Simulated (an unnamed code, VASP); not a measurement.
**FeBiO3: VASP beside the unnamed code**

```
Fe Bi O
1.0
     2.81887    1.62748    4.70960
    -2.81887    1.62748    4.70960
     0.00000   -3.25495    4.70960
Fe Bi O
2 2 6
Direct
  0.22214 0.22214 0.22214
  0.72214 0.72214 0.72214
  0.00176 0.00176 0.00176
  0.50176 0.50176 0.50176
  0.38996 0.53456 0.93568
  0.93568 0.38996 0.53456
  0.53456 0.93568 0.38996
  0.43568 0.03456 0.88996
  0.03456 0.88996 0.43568
  0.88996 0.43568 0.03456
```

Alike in both runs: functional PBE; k mesh 4 × 4 × 4; occupations gaussian, width 0.05 eV; collinear spin; Hubbard terms Fe d U = 4.0 eV.

The unnamed code relaxed the structure, and its values are those at the end. VASP's run is a single point on that final structure, the one shown.

|  | VASP | unnamed code |
| --- | --- | --- |
| version | VASP 6.6.1 | unnamed code |
| potentials or method | VASP PAW PBE potentials, release 64 (Fe_sv, Bi_d, O) | scalar-relativistic, plane waves, PAW |
| plane-wave cutoff (eV) | 700 | 420 |
| valence electrons in the cell | 98 | 98 |

The unnamed code gave:

| Property | Result |
| --- | --- |
| gap on the k mesh at the Fermi level (eV) | 2.24 |
| least direct gap on the mesh (eV) | 2.29 |
| pressure (GPa) | 0.0 |
| rms of the force components (eV/Å) | 0.000 |
| net moment per atom (μB) | 0.00 |
| size of the moment on the site where the two differ most (μB) | 3.82 |

Q: Estimate VASP's values.

A: gap on the k mesh at the Fermi level (eV): 2.26; least direct gap on the mesh (eV): 2.31; pressure (GPa): -0.8; rms of the force components (eV/Å): 0.028; net moment per atom (μB): 0.00; size of the moment on the site where the two differ most (μB): 4.04.

Site moments also hang on the region over which each program counts them. The programs project onto different local orbitals, so the same U acts differently, and such runs can settle in different states.

Neither program's run includes spin-orbit coupling.

How long it took:

|  | VASP | unnamed code |
| --- | --- | --- |
| wall time | not given | 7.7 s |
| run on | 1 core | 8 threads |
| processor | Intel Xeon Platinum 8259CL (Skylake/Cascade Lake) | Arm Neoverse V2 |
| launch command | `mpirun -np 1 vasp_std > vasp.out` | `dft run input.yaml --threads 8 --pin off --max-ram 22528MiB --backend cpu --events-out ev --progress --plain --runs-dir out` |

Each run was timed once on a shared host, so it is rough. The unnamed code's time covers its whole relaxation, of 3 steps. The unnamed code was a development build.
